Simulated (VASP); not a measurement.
# SiF2 (P6/mmm) in VASP: a series of runs

SiF2 is run at these levels: PBE; tasks: single point.

All numbers are computed with VASP 6.6.1; they aren't measurements. Logs are shortened: lines on timing, memory, paths and dates and some standing lists are left out, and cuts for length are marked.

### 1 The cell of the first run

The structure is hexagonal, space group P6/mmm (No. 191). Conventional cell: a = 3.730 Å, b = 3.730 Å, c = 2.491 Å, α = 90.00°, β = 90.00°, γ = 120.00°. Within 2.8 Å of Si (site symmetry 6/mmm) lie 6 F at 2.15 Å and 2 Si at 2.49 Å. Within 2.8 Å of F (site symmetry -6m2) lie 5 F at 2.15 to 2.49 Å and 3 Si at 2.15 Å.

The cell was generated, and may not be a known phase.

### 2 Single point, PBE

INCAR reads:

```
ALGO = Normal
EDIFF = 1E-6
ENCUT = 600
GGA = PE
GGA_COMPAT = F
ISIF = 2
ISMEAR = 0
LASPH = T
LCHARG = T
LELF = T
LREAL = F
LVHAR = T
LWAVE = F
NBANDS = 16
NELM = 120
PREC = Accurate
SIGMA = 0.2
```

KPOINTS reads:

```
k-points
0
Gamma
  6 6 5
```

POSCAR reads:

```
SiF2
1.0
    3.7297306663     -0.0000000029      0.0000000000
   -1.8648653306      3.2300415077      0.0000000000
    0.0000000000      0.0000000000      2.4911712453
Si F
1 2
Direct
    0.0000000000      0.0000000000      0.5000000000
    0.3333333333      0.6666666667      0.5000000000
    0.6666666667      0.3333333333      0.5000000000
```

Potentials or basis: VASP PAW PBE potentials, release 64 (Si, F).

The run is started by

```console
$ cat potpaw_PBE.64/Si/POTCAR potpaw_PBE.64/F/POTCAR > POTCAR
$ mpirun -np 1 vasp_std > vasp.out
```

OUTCAR:

```text
EDIFF = 1E-6
   ENCUT = 600
   GGA = PE
   ISIF = 2
   ISMEAR = 0
   LASPH = T
   LREAL = F
   NELM = 120
   PREC = Accurate

 ion  position               nearest neighbor table
   1  0.000  0.000  0.500-   2 2.15   3 2.15   2 2.15   3 2.15   3 2.15   2 2.15
   2  0.333  0.667  0.500-   1 2.15   1 2.15   1 2.15
   3  0.667  0.333  0.500-   1 2.15   1 2.15   1 2.15

  LATTYP: Found a hexagonal cell.
 ALAT       =     3.7297306663
 C/A-ratio  =     0.6679225575

  Lattice vectors:

 A1 = (   3.7297306663,  -0.0000000029,   0.0000000000)
 A2 = (  -1.8648653306,   3.2300415077,   0.0000000000)
 A3 = (   0.0000000000,   0.0000000000,   2.4911712453)

Analysis of symmetry for initial positions (statically):
=====================================================================
 Subroutine PRICEL returns:
 Original cell was already a primitive cell.

 Routine SETGRP: Setting up the symmetry group for a
 hexagonal supercell.

 Subroutine GETGRP returns: Found 24 space group operations
 (whereof 24 operations were pure point group operations)
 out of a pool of 24 trial point group operations.

The static configuration has the point symmetry D_6h.

Analysis of symmetry for dynamics (positions and initial velocities):
=====================================================================
 Subroutine PRICEL returns:
 Original cell was already a primitive cell.

 Routine SETGRP: Setting up the symmetry group for a
 hexagonal supercell.

 Subroutine GETGRP returns: Found 24 space group operations
 (whereof 24 operations were pure point group operations)
 out of a pool of 24 trial point group operations.

The dynamic configuration has the point symmetry D_6h.

 Subroutine INISYM returns: Found 24 space group operations
 (whereof 24 operations are pure point group operations),
 and found     1 'primitive' translations

----------------------------------------------------------------------------------------

                                     Primitive cell

  volume of cell :      30.0116

  direct lattice vectors                    reciprocal lattice vectors
     3.729730666 -0.000000003  0.000000000     0.268115875  0.154796772  0.000000000
    -1.864865331  3.230041508  0.000000000     0.000000000  0.309593545  0.000000000
     0.000000000  0.000000000  2.491171245     0.000000000  0.000000000  0.401417607

  length of vectors
     3.729730666  3.729730666  2.491171245     0.309593545  0.309593545  0.401417607

  position of ions in fractional coordinates (direct lattice)
     0.000000000  0.000000000  0.500000000
     0.333333333  0.666666667  0.500000000
     0.666666667  0.333333333  0.500000000

  ion indices of the primitive-cell ions
   primitive index   ion index
                 1           1
                 2           2
                 3           3

----------------------------------------------------------------------------------------

 KPOINTS: k-points

Automatic generation of k-mesh.
 Grid dimensions read from file:
 generate k-points for:    6    6    5

 Generating k-lattice:

  Cartesian coordinates                     Fractional coordinates (reciprocal lattice)
     0.044685979  0.025799462  0.000000000     0.166666667  0.000000000  0.000000000
     0.000000000  0.051598924  0.000000000    -0.000000000  0.166666667  0.000000000
     0.000000000  0.000000000  0.080283521     0.000000000  0.000000000  0.200000000

  Length of vectors
     0.051598924  0.051598924  0.080283521

  Shift w.r.t. Gamma in fractional coordinates (k-lattice)
     0.000000000  0.000000000  0.000000000

 Subroutine IBZKPT returns following result:
 ===========================================

 Found     21 irreducible k-points:

 Following reciprocal coordinates:
            Coordinates               Weight
  0.000000  0.000000  0.000000      1.000000
  0.166667  0.000000  0.000000      6.000000
  0.333333  0.000000  0.000000      6.000000
  0.500000 -0.000000  0.000000      3.000000
  0.166667  0.166667  0.000000      6.000000
  0.333333  0.166667  0.000000     12.000000
[... 13 lines left out ...]
  0.333333  0.166667  0.400000     24.000000
  0.333333  0.333333  0.400000      4.000000
   k-points           NKPTS =     21   k-points in BZ     NKDIM =     21   number of bands    NBANDS=     16
   number of dos      NEDOS =    301   number of ions     NIONS =      3
   total plane-waves  NPLWV =  18000
   dimension x,y,z NGX =    30 NGY =   30 NGZ =   20
   dimension x,y,z NGXF=    60 NGYF=   60 NGZF=   40
   ions per type =               1   2
   NGX,Y,Z   is equivalent  to a cutoff of  13.37, 13.37, 13.35 a.u.
   NGXF,Y,Z  is equivalent  to a cutoff of  26.74, 26.74, 26.69 a.u.
 SYSTEM =  unknown system
   PREC   = accura    normal or accurate (medium, high low for compatibility)
   ISTART =      0    job   : 0-new  1-cont  2-samecut
   ICHARG =      2    charge: 1-file 2-atom 10-const
   ISPIN  =      1    spin polarized calculation?
   LNONCOLLINEAR =      F non collinear calculations
   LSORBIT =      F    spin-orbit coupling
   LASPH  =      T    aspherical Exc in radial PAW
   ENCUT  =  600.0 eV  44.10 Ry    6.64 a.u.   7.45  7.45  4.98*2*pi/ulx,y,z
   NELM   =    120;   NELMIN=  2; NELMDL= -5     # of ELM steps
   EDIFF  = 0.1E-05   stopping-criterion for ELM
   LREAL  =      F    real-space projection
   EDIFFG = 0.1E-04   stopping-criterion for IOM
   NSW    =      0    number of steps for IOM
   IBRION =     -1    ionic relax: 0-MD 1-quasi-New 2-CG
   NFREE  =      0    steps in history (QN), initial steepest desc. (CG)
   ISIF   =      2    stress and relaxation
   ISYM   =      2    0-nonsym 1-usesym 2-fastsym
   POTIM  = 0.5000    time-step for ionic-motion
   TEBEG  =    0.0;   TEEND  =   0.0 temperature during run
   PSTRESS=    0.0 pullay stress
   NELECT =      18.0000    total number of electrons
   NUPDOWN=      -1.0000    fix difference up-down
   EMIN   =  10.00;   EMAX   =-10.00  energy-range for DOS
   EFERMI =   0.00;   METHOD = LEGACY
   ISMEAR =     0;   SIGMA  =   0.20  broadening in eV -4-tet -1-fermi 0-gaus
   EFERMI_NEDOS =   21; number of points for ismear=-14 and -15
   IALGO  =     38    algorithm
   IMIX   =      4    mixing-type and parameters
     AMIX     =   0.40;   BMIX     =  1.00
     AMIX_MAG =   1.60;   BMIX_MAG =  1.00
  volume/ion in A,a.u.               =      10.00        67.51
  Fermi-wavevector in a.u.,A,eV,Ry     =   1.380604  2.608964 25.933640  1.906069
  Thomas-Fermi vector in A             =   2.505466
   LORBIT       =      0    0 simple, 1 ext, 2 COOP (PROOUT), +10 PAW based schemes
   GGA     = PE    functional components
   LHFCALC =     F    Hartree Fock is set to
   AEXX    =    0.0000 exact exchange contribution
   IVDW    =     0    specifies the selected vdW correction
   LEPSILON=     F    determine dielectric tensor
   LRPA    =     F    only Hartree local field effects (RPA)
 non-spin polarized calculation
 Gauss-broadening in eV      SIGMA  =   0.20
  energy-cutoff  :      600.00
  volume of cell :       30.01
 maximum number of plane-waves:      1024
 NGX is ok and might be reduce to    30
   NGX = 15   NGY = 15   NGZ =  9

 number of electron      18.0000007 magnetization

 Free energy of the ion-electron system (eV)
  ---------------------------------------------------
  ext. energy  EPLUGINS =         0.00000000
  ---------------------------------------------------
  free energy    TOTEN  =       -13.84917741 eV

  energy without entropy =      -13.84917741  energy(sigma->0) =      -13.84917741

 E-fermi :   4.9955     XC(G=0): -11.1532

 val. band max:        4.0695765388   @ k =   0.1667   0.0000   0.4000
 cond. band min:       7.1130847568   @ k =   0.0000   0.0000   0.4000
 fundamental gap:      3.0435082180
 Fermi energy:         4.9954966617

 k-point     1 :       0.0000    0.0000    0.0000
  band No.  band energies     occupation
      1     -19.2325      2.00000
      2     -16.6327      2.00000
      3      -1.2668      2.00000
      4      -1.2668      2.00000
      5      -1.0826      2.00000
      6       0.5982      2.00000
[... 8 lines left out ...]
     15      21.3966      0.00000
     16      21.3966      0.00000

 k-point     2 :       0.1667    0.0000    0.0000
  band No.  band energies     occupation
      1     -19.0856      2.00000
      2     -16.8030      2.00000
      3      -2.5673      2.00000
      4      -1.7531      2.00000
      5      -0.7757      2.00000
      6       1.2414      2.00000
[... 8 lines left out ...]
     15      20.4284      0.00000
     16      21.4059      0.00000

 k-point     3 :       0.3333    0.0000    0.0000
  band No.  band energies     occupation
      1     -18.6999      2.00000
      2     -17.2316      2.00000
      3      -3.9538      2.00000
      4      -2.3520      2.00000
      5       0.3586      2.00000
      6       2.1643      2.00000
[... 8 lines left out ...]
     15      21.0959      0.00000
     16      21.5503      0.00000

 k-point     4 :       0.5000   -0.0000    0.0000
  band No.  band energies     occupation
      1     -18.3783      2.00000
      2     -17.5730      2.00000
      3      -4.4549      2.00000
      4      -2.5770      2.00000
      5       1.2537      2.00000
      6       2.5564      2.00000
[... 8 lines left out ...]
     15      21.7708      0.00000
     16      22.1309      0.00000
[... 267 lines left out ...]
 k-point    19 :       0.1667    0.1667    0.4000
  band No.  band energies     occupation
      1     -18.2482      2.00000
      2     -16.6953      2.00000
      3      -2.1649      2.00000
      4      -1.0831      2.00000
      5      -0.7341      2.00000
      6       0.8803      2.00000
[... 8 lines left out ...]
     15      22.1545      0.00000
     16      22.3040      0.00000

 k-point    20 :       0.3333    0.1667    0.4000
  band No.  band energies     occupation
      1     -17.8681      2.00000
      2     -17.1067      2.00000
      3      -2.8590      2.00000
      4      -0.7516      2.00000
      5      -0.3117      2.00000
      6       0.7281      2.00000
[... 8 lines left out ...]
     15      21.4680      0.00000
     16      22.9374      0.00000

 k-point    21 :       0.3333    0.3333    0.4000
  band No.  band energies     occupation
      1     -17.4912      2.00000
      2     -17.4912      2.00000
      3      -3.2626      2.00000
      4       0.1345      2.00000
      5       0.1345      2.00000
      6       0.5094      2.00000
[... 8 lines left out ...]
     15      22.0991      0.00000
     16      22.0991      0.00000

------------------------ aborting loop because EDIFF is reached ----------------------------------------

  FORCE on cell =-STRESS in cart. coord.  units (eV):
  Direction    XX          YY          ZZ          XY          YZ          ZX
  --------------------------------------------------------------------------------------
  -------------------------------------------------------------------------------------
  Total       -0.0470536     -0.0470536     -0.1035682     -0.0000000      0.0000000     -0.0000000
  in kB       -2.5119710     -2.5119710     -5.5290140     -0.0000000      0.0000000     -0.0000000
  external PRESSURE =      -3.5176520 kB  Pullay stress =       0.0000000 kB

 VOLUME and BASIS-vectors are now :
 -----------------------------------------------------------------------------
  energy-cutoff  :      600.00
  volume of cell :       30.01
      direct lattice vectors                 reciprocal lattice vectors
     3.729730666 -0.000000003  0.000000000     0.268115875  0.154796772  0.000000000
    -1.864865331  3.230041508  0.000000000     0.000000000  0.309593545  0.000000000
     0.000000000  0.000000000  2.491171245     0.000000000  0.000000000  0.401417607

 POSITION                                       TOTAL-FORCE (eV/Angst)
 -----------------------------------------------------------------------------------
      0.00000      0.00000      1.24559         0.000000     -0.000000      0.000000
      0.00000      2.15336      1.24559         0.000000     -0.000000     -0.000000
      1.86487      1.07668      1.24559        -0.000000      0.000000      0.000000
 -----------------------------------------------------------------------------------
    total drift:                               -0.000000      0.000000      0.000000

  FREE ENERGIE OF THE ION-ELECTRON SYSTEM (eV)
  ---------------------------------------------------
  free  energy   TOTEN  =       -13.8491774071 eV

  energy  without entropy=      -13.8491774071  energy(sigma->0) =      -13.84917741
```

It took 9.9 s on 1 thread of Intel Xeon (Emerald Rapids), shared host; peak memory 0.14 GiB.

Results:

```yaml
Free_energy: -13.8492 eV
Pressure: -0.4 GPa
Band_gap_on_the_k_mesh: 3.04 eV (least direct gap 3.22 eV)
```

Caveat: the k points lie up to 0.50 Å⁻¹ apart. A k mesh can miss the band edges.

[end of part 1 of 2]
